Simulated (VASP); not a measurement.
# Tl (I4/mmm) in VASP: notebook, part 2 of 2

VASP 6.6.1. Earlier steps stand in the parts before.

## (4) Single point, r2SCAN (strain +0.0300 x Voigt [1, 0, 0, 0, 0, 0])

Input file POSCAR:

```
Tl
1.0
   -1.9992300000      1.9410000000      1.9410000000
    1.9992300000     -1.9410000000      1.9410000000
    1.9992300000      1.9410000000     -1.9410000000
Tl
1
Direct
    0.0000000000      0.0000000000      0.0000000000
```

Input file INCAR.step1:

```
PREC     = Accurate       # precision mode
ENCUT    = 520            # plane-wave cutoff, eV
ISMEAR   = 0              # smearing method
SIGMA    = 0.15           # smearing width, eV
LREAL    = F              # projectors in reciprocal space
LASPH    = T              # aspherical terms in the spheres
NELM     = 60             # most SCF steps
NBANDS   = 12             # bands
GGA      = PE             # functional
ALGO     = Normal         # electronic algorithm
EDIFF    = 1E-4           # SCF threshold, eV
LWAVE    = T              # write WAVECAR
LCHARG   = F              # write CHGCAR
```

Input file INCAR.step2:

```
PREC     = Accurate       # precision mode
ENCUT    = 520            # plane-wave cutoff, eV
EDIFF    = 1E-6           # SCF threshold, eV
ISMEAR   = 0              # smearing method
SIGMA    = 0.15           # smearing width, eV
LREAL    = F              # projectors in reciprocal space
LASPH    = T              # aspherical terms in the spheres
NELM     = 60             # most SCF steps
ALGO     = Normal         # electronic algorithm
ISIF     = 2              # what is computed and relaxed
LWAVE    = F              # write WAVECAR
LCHARG   = F              # write CHGCAR
METAGGA  = R2SCAN         # meta-GGA
LMIXTAU  = T            
NBANDS   = 12             # bands
ISTART   = 1
```

Input file KPOINTS:

```
regular mesh
0
Gamma
  18 18 18
```

Potentials or basis: VASP PAW PBE potentials, release 64 (Tl_d).

Launch:

```bash
$ cat potpaw_PBE.64/Tl_d/POTCAR > POTCAR
$ cp INCAR.step1 INCAR
$ mpirun -np 1 vasp_std > vasp.out
$ cp INCAR.step2 INCAR
$ mpirun -np 1 vasp_std > vasp.out
```

OUTCAR:

```text
PREC = Accurate
   ENCUT = 520
   EDIFF = 1E-6
   ISMEAR = 0
   LREAL = F
   LASPH = T
   NELM = 60
   ISIF = 2
   METAGGA = R2SCAN
   ISTART = 1

 ion  position               nearest neighbor table
   1  0.000  0.000  0.000-

  LATTYP: Found a body centered tetragonal cell.
 ALAT       =     3.8820000000
 C/A-ratio  =     1.0300000000

  Lattice vectors:

 A1 = (  -1.9992300000,   1.9410000000,  -1.9410000000)
 A2 = (  -1.9992300000,  -1.9410000000,   1.9410000000)
 A3 = (   1.9992300000,   1.9410000000,   1.9410000000)

Analysis of symmetry for initial positions (statically):
=====================================================================
 Subroutine PRICEL returns:
 Original cell was already a primitive cell.

 Routine SETGRP: Setting up the symmetry group for a
 body centered tetragonal supercell.

 Subroutine GETGRP returns: Found 16 space group operations
 (whereof 16 operations were pure point group operations)
 out of a pool of 16 trial point group operations.

The static configuration has the point symmetry D_4h.

Analysis of symmetry for dynamics (positions and initial velocities):
=====================================================================
 Subroutine PRICEL returns:
 Original cell was already a primitive cell.

 Routine SETGRP: Setting up the symmetry group for a
 body centered tetragonal supercell.

 Subroutine GETGRP returns: Found 16 space group operations
 (whereof 16 operations were pure point group operations)
 out of a pool of 16 trial point group operations.

The dynamic configuration has the point symmetry D_4h.

 Subroutine INISYM returns: Found 16 space group operations
 (whereof 16 operations are pure point group operations),
 and found     1 'primitive' translations

----------------------------------------------------------------------------------------
[... 116 lines left out ...]
   METAGGA = R2SCAN    functional components
   LHFCALC =     F    Hartree Fock is set to
   AEXX    =    0.0000 exact exchange contribution
   IVDW    =     0    specifies the selected vdW correction
   LEPSILON=     F    determine dielectric tensor
   LRPA    =     F    only Hartree local field effects (RPA)
 non-spin polarized calculation
 Gauss-broadening in eV      SIGMA  =   0.15
  energy-cutoff  :      520.00
  volume of cell :       30.13
 maximum number of plane-waves:       826
 NGX is ok and might be reduce to    28

 number of electron      13.0000003 magnetization

 Free energy of the ion-electron system (eV)
  ---------------------------------------------------
  ext. energy  EPLUGINS =         0.00000000
  ---------------------------------------------------
  free energy    TOTEN  =       -53.17603815 eV

  energy without entropy =      -53.17156435  energy(sigma->0) =      -53.17380125

 E-fermi :   6.0592     XC(G=0): -10.5355

 val. band max:        6.0449579255   @ k =  -0.3333   0.4444   0.1111
 cond. band min:       6.0772347819   @ k =  -0.3333   0.3889   0.0000
 fundamental gap:      0.0322768564
 Fermi energy:         6.0591674089

 k-point     1 :       0.0000    0.0000    0.0000
  band No.  band energies     occupation
      1      -6.1797      2.00000
      2      -6.1797      2.00000
      3      -6.1453      2.00000
      4      -5.7918      2.00000
      5      -5.7595      2.00000
      6      -4.0890      2.00000
      7      16.4354      0.00000
      8      16.6326      0.00000
      9      16.6326      0.00000
     10      18.6997      0.00000
     11      19.0888      0.00000
     12      19.0888      0.00000
[... 331 lines left out ...]
 k-point    24 :       0.2222    0.1111    0.0000
  band No.  band energies     occupation
      1      -6.2636      2.00000
      2      -6.1566      2.00000
      3      -5.8336      2.00000
      4      -5.8174      2.00000
      5      -5.7608      2.00000
      6      -2.0666      2.00000
      7       8.6722      0.00000
      8      11.6947      0.00000
      9      13.6336      0.00000
     10      17.3707      0.00000
     11      19.2193      0.00000
     12      19.7744      0.00000

 [... further k-points ...]

------------------------ aborting loop because EDIFF is reached ----------------------------------------

  FORCE on cell =-STRESS in cart. coord.  units (eV):
  Direction    XX          YY          ZZ          XY          YZ          ZX
  --------------------------------------------------------------------------------------
  -------------------------------------------------------------------------------------
  Total       -0.0716411     -0.0033891     -0.0033891      0.0000000      0.0000000     -0.0000000
  in kB       -3.8097737     -0.1802251     -0.1802251      0.0000000      0.0000000     -0.0000000
  external PRESSURE =      -1.3900746 kB  Pullay stress =       0.0000000 kB

 VOLUME and BASIS-vectors are now :
 -----------------------------------------------------------------------------
  energy-cutoff  :      520.00
  volume of cell :       30.13
      direct lattice vectors                 reciprocal lattice vectors
    -1.999230000  1.941000000  1.941000000     0.000000000  0.257599176  0.257599176
     1.999230000 -1.941000000  1.941000000     0.250096287  0.000000000  0.257599176
     1.999230000  1.941000000 -1.941000000     0.250096287  0.257599176  0.000000000

 POSITION                                       TOTAL-FORCE (eV/Angst)
 -----------------------------------------------------------------------------------
      0.00000      0.00000      0.00000         0.000000      0.000000     -0.000000
 -----------------------------------------------------------------------------------
    total drift:                               -0.000000     -0.000000     -0.000000

  FREE ENERGIE OF THE ION-ELECTRON SYSTEM (eV)
  ---------------------------------------------------
  free  energy   TOTEN  =       -53.1760381466 eV

  energy  without entropy=      -53.1715643546  energy(sigma->0) =      -53.17380125
```

OUTCAR.step1:

```text
PREC = Accurate
   ENCUT = 520
   ISMEAR = 0
   LREAL = F
   LASPH = T
[... 577 lines left out ...]

 POSITION                                       TOTAL-FORCE (eV/Angst)
 -----------------------------------------------------------------------------------
      0.00000      0.00000      0.00000        -0.000000     -0.000000     -0.000000
 -----------------------------------------------------------------------------------
    total drift:                               -0.000000     -0.000000     -0.000000

  FREE ENERGIE OF THE ION-ELECTRON SYSTEM (eV)
  ---------------------------------------------------
  free  energy   TOTEN  =        -2.2195174537 eV

  energy  without entropy=       -2.2148573025  energy(sigma->0) =       -2.21718738
```

OSZICAR.step1:

```text
N       E                     dE             d eps       ncg     rms          rms(c)
DAV:   1     0.497491328364E+02    0.49749E+02   -0.66946E+03 12360   0.936E+02
DAV:   2    -0.164665398858E+01   -0.51396E+02   -0.50414E+02 13256   0.211E+02
DAV:   3    -0.224063610577E+01   -0.59398E+00   -0.59355E+00 13516   0.204E+01
DAV:   4    -0.224338023263E+01   -0.27441E-02   -0.27440E-02 13080   0.161E+00
DAV:   5    -0.224341381440E+01   -0.33582E-04   -0.33582E-04 13204   0.174E-01    0.186E+00
DAV:   6    -0.222315966783E+01    0.20254E-01   -0.32682E-02 12464   0.168E+00    0.133E+00
DAV:   7    -0.221968386246E+01    0.34758E-02   -0.10916E-02 12912   0.959E-01    0.571E-01
DAV:   8    -0.221951399459E+01    0.16987E-03   -0.44073E-04 12732   0.198E-01    0.304E-02
DAV:   9    -0.221951745370E+01   -0.34591E-05   -0.41269E-06  6324   0.209E-02
   1 F= -.22195175E+01 E0= -.22171874E+01  d E =-.466015E-02
```

Run time: 4.7 min. Hardware: 1 thread of Intel Xeon 6975P-C (Granite Rapids), shared host; peak memory 0.29 GiB.

Results:

| Quantity | Value |
| --- | --- |
| Free energy | -53.1760 eV |
| Pressure | -0.1 GPa |
| Band gap on the k mesh | zero (an odd number of electrons rules out a gap without spin polarisation) |

Levels at points of the mesh, in eV from the Fermi level:
| k point | band 3 | band 4 | band 5 | band 6 | band 7 | band 8 | band 9 | band 10 |
| --- | --- | --- | --- | --- | --- | --- | --- | --- |
| (0.00, 0.00, 0.00) | -12.20 | -11.85 | -11.82 | -10.15 | 10.38 | 10.57 | 10.57 | 12.64 |
| (0.50, 0.00, 0.00) | -11.83 | -11.82 | -11.57 | -5.25 | -2.56 | 5.46 | 6.92 | 9.90 |
| (0.00, 0.50, 0.00) | -11.88 | -11.83 | -11.58 | -5.42 | -2.65 | 5.84 | 7.43 | 10.39 |
| (0.50, 0.50, 0.50) | -11.65 | -11.63 | -11.63 | -2.09 | 1.06 | 1.62 | 1.62 | 6.59 |

Caveat: the cell differs from its parent crystal (strain +0.0300 x Voigt [1, 0, 0, 0, 0, 0]); the PAW data sets were made with another functional, which shifts forces and pressure a little; spin-orbit coupling is left out, which moves the levels of the heavy elements.

## (5) Single point, r2SCAN (strain +0.0350 x Voigt [1, 0, 0, 0, 0, 0])

Input file POSCAR:

```
Tl
1.0
   -2.0089350000      1.9410000000      1.9410000000
    2.0089350000     -1.9410000000      1.9410000000
    2.0089350000      1.9410000000     -1.9410000000
Tl
1
Direct
    0.0000000000      0.0000000000      0.0000000000
```

Input file INCAR.step1:

```
ALGO     = Normal         # electronic algorithm
EDIFF    = 1E-4           # SCF threshold, eV
ENCUT    = 520            # plane-wave cutoff, eV
GGA      = PE             # functional
ISMEAR   = 0              # smearing method
LASPH    = T              # aspherical terms in the spheres
LCHARG   = F              # write CHGCAR
LREAL    = F              # projectors in reciprocal space
LWAVE    = T              # write WAVECAR
NBANDS   = 12             # bands
NELM     = 100            # most SCF steps
PREC     = Accurate       # precision mode
SIGMA    = 0.15           # smearing width, eV
```

Input file INCAR.step2:

```
ALGO     = Normal         # electronic algorithm
EDIFF    = 1E-6           # SCF threshold, eV
ENCUT    = 520            # plane-wave cutoff, eV
ISIF     = 2              # what is computed and relaxed
ISMEAR   = 0              # smearing method
ISTART   = 1            
LASPH    = T              # aspherical terms in the spheres
LCHARG   = F              # write CHGCAR
LMIXTAU  = T            
LREAL    = F              # projectors in reciprocal space
LWAVE    = F              # write WAVECAR
METAGGA  = R2SCAN         # meta-GGA
NBANDS   = 12             # bands
NELM     = 100            # most SCF steps
PREC     = Accurate       # precision mode
SIGMA    = 0.15           # smearing width, eV
```

Input file KPOINTS:

```
k-points
0
Gamma
  18 18 18
```

Potentials or basis: VASP PAW PBE potentials, release 64 (Tl_d).

Launch:

```bash
$ cat potpaw_PBE.64/Tl_d/POTCAR > POTCAR
$ cp INCAR.step1 INCAR
$ mpirun -np 1 vasp_std > vasp.out
$ cp INCAR.step2 INCAR
$ mpirun -np 1 vasp_std > vasp.out
```

OUTCAR:

```text
EDIFF = 1E-6
   ENCUT = 520
   ISIF = 2
   ISMEAR = 0
   ISTART = 1
   LASPH = T
   LREAL = F
   METAGGA = R2SCAN
   NELM = 100
   PREC = Accurate

 ion  position               nearest neighbor table
   1  0.000  0.000  0.000-

  LATTYP: Found a body centered tetragonal cell.
 ALAT       =     3.8820000000
 C/A-ratio  =     1.0350000000

  Lattice vectors:

 A1 = (  -2.0089350000,   1.9410000000,  -1.9410000000)
 A2 = (  -2.0089350000,  -1.9410000000,   1.9410000000)
 A3 = (   2.0089350000,   1.9410000000,   1.9410000000)

Analysis of symmetry for initial positions (statically):
=====================================================================
 Subroutine PRICEL returns:
 Original cell was already a primitive cell.

 Routine SETGRP: Setting up the symmetry group for a
 body centered tetragonal supercell.

 Subroutine GETGRP returns: Found 16 space group operations
 (whereof 16 operations were pure point group operations)
 out of a pool of 16 trial point group operations.

The static configuration has the point symmetry D_4h.

Analysis of symmetry for dynamics (positions and initial velocities):
=====================================================================
[... 170 lines left out ...]
      5      -5.8042      2.00000
      6      -4.1052      2.00000
      7      16.3150      0.00000
      8      16.5354      0.00000
      9      16.5354      0.00000
     10      18.6033      0.00000
     11      19.0587      0.00000
     12      19.0587      0.00000
[... 331 lines left out ...]
 k-point    24 :       0.2222    0.1111    0.0000
  band No.  band energies     occupation
      1      -6.3059      2.00000
      2      -6.1970      2.00000
      3      -5.8783      2.00000
      4      -5.8629      2.00000
      5      -5.8061      2.00000
      6      -2.0888      2.00000
      7       8.6239      0.00000
      8      11.6087      0.00000
      9      13.5269      0.00000
     10      17.2368      0.00000
     11      19.0954      0.00000
     12      19.7449      0.00000

 [... further k-points ...]

------------------------ aborting loop because EDIFF is reached ----------------------------------------

  FORCE on cell =-STRESS in cart. coord.  units (eV):
  Direction    XX          YY          ZZ          XY          YZ          ZX
  --------------------------------------------------------------------------------------
  -------------------------------------------------------------------------------------
  Total       -0.1050099     -0.0283351     -0.0283351      0.0000000      0.0000000     -0.0000000
  in kB       -5.5573008     -1.4995404     -1.4995404      0.0000000      0.0000000     -0.0000000
  external PRESSURE =      -2.8521272 kB  Pullay stress =       0.0000000 kB

 VOLUME and BASIS-vectors are now :
 -----------------------------------------------------------------------------
  energy-cutoff  :      520.00
  volume of cell :       30.27
      direct lattice vectors                 reciprocal lattice vectors
    -2.008935000  1.941000000  1.941000000     0.000000000  0.257599176  0.257599176
     2.008935000 -1.941000000  1.941000000     0.248888092  0.000000000  0.257599176
     2.008935000  1.941000000 -1.941000000     0.248888092  0.257599176  0.000000000

 POSITION                                       TOTAL-FORCE (eV/Angst)
 -----------------------------------------------------------------------------------
      0.00000      0.00000      0.00000        -0.000000     -0.000000      0.000000
 -----------------------------------------------------------------------------------
    total drift:                               -0.000000     -0.000000     -0.000000

  FREE ENERGIE OF THE ION-ELECTRON SYSTEM (eV)
  ---------------------------------------------------
  free  energy   TOTEN  =       -53.1756864310 eV

  energy  without entropy=      -53.1710187908  energy(sigma->0) =      -53.17335261
```

OSZICAR.step1:

```text
N       E                     dE             d eps       ncg     rms          rms(c)
DAV:   1     0.496772958429E+02    0.49677E+02   -0.66770E+03 12368   0.934E+02
DAV:   2    -0.165113074209E+01   -0.51328E+02   -0.50371E+02 13200   0.209E+02
DAV:   3    -0.224110561623E+01   -0.58997E+00   -0.58950E+00 13472   0.202E+01
DAV:   4    -0.224388018845E+01   -0.27746E-02   -0.27745E-02 13084   0.161E+00
DAV:   5    -0.224391497458E+01   -0.34786E-04   -0.34786E-04 13240   0.175E-01    0.183E+00
DAV:   6    -0.222391639365E+01    0.19999E-01   -0.32326E-02 12428   0.167E+00    0.131E+00
DAV:   7    -0.222049586636E+01    0.34205E-02   -0.10761E-02 12896   0.950E-01    0.566E-01
DAV:   8    -0.222033136104E+01    0.16451E-03   -0.43146E-04 12756   0.196E-01    0.303E-02
DAV:   9    -0.222033487804E+01   -0.35170E-05   -0.40775E-06  6316   0.207E-02
   1 F= -.22203349E+01 E0= -.22179102E+01  d E =-.484931E-02
```

Wall time 5.3 min (1 thread of Intel Xeon 6975P-C (Granite Rapids), shared host); peak memory 0.29 GiB.

Results:

```
Free energy            : -53.1757 eV
Pressure               : -0.3 GPa
Band gap on the k mesh : zero (an odd number of electrons rules out a gap without spin polarisation)
```

Stress tensor (GPa, compression positive):
```
-0.56  0.00  0.00
 0.00 -0.15  0.00
 0.00  0.00 -0.15
```

Caveat: the cell differs from its parent crystal (strain +0.0350 x Voigt [1, 0, 0, 0, 0, 0]); the PAW data sets were made with another functional, which shifts forces and pressure a little; spin-orbit coupling is left out, which moves the levels of the heavy elements.

## (6) Overview

| cell | gap on the mesh (eV) | pressure (GPa) |
| --- | --- | --- |
| a = 3.373 Å, angles 108.9, 109.7, 109.7°, 1 atom | none | 0.5 |
| a = 3.384 Å, angles 108.4, 110.0, 110.0°, 1 atom | none | 0.2 |
| a = 3.396 Å, angles 107.9, 110.3, 110.3°, 1 atom | none | -0.1 |
| a = 3.402 Å, angles 107.6, 110.4, 110.4°, 1 atom | none | -0.3 |

Alike in all rows: task single point; level r2SCAN; potentials or basis VASP PAW PBE potentials, release 64 (Tl_d); no spin polarisation; k mesh 18 × 18 × 18; cutoff (eV) 520; smearing gaussian 0.15 eV.

Caveats: the PAW data sets were made with another functional, which shifts forces and pressure a little; spin-orbit coupling is left out, which moves the levels of the heavy elements.

Total energies depend on the potentials used, so only differences within one code and one set of settings carry meaning.

The gap in the log of VASP goes by the Fermi energy; the results here count the filled bands.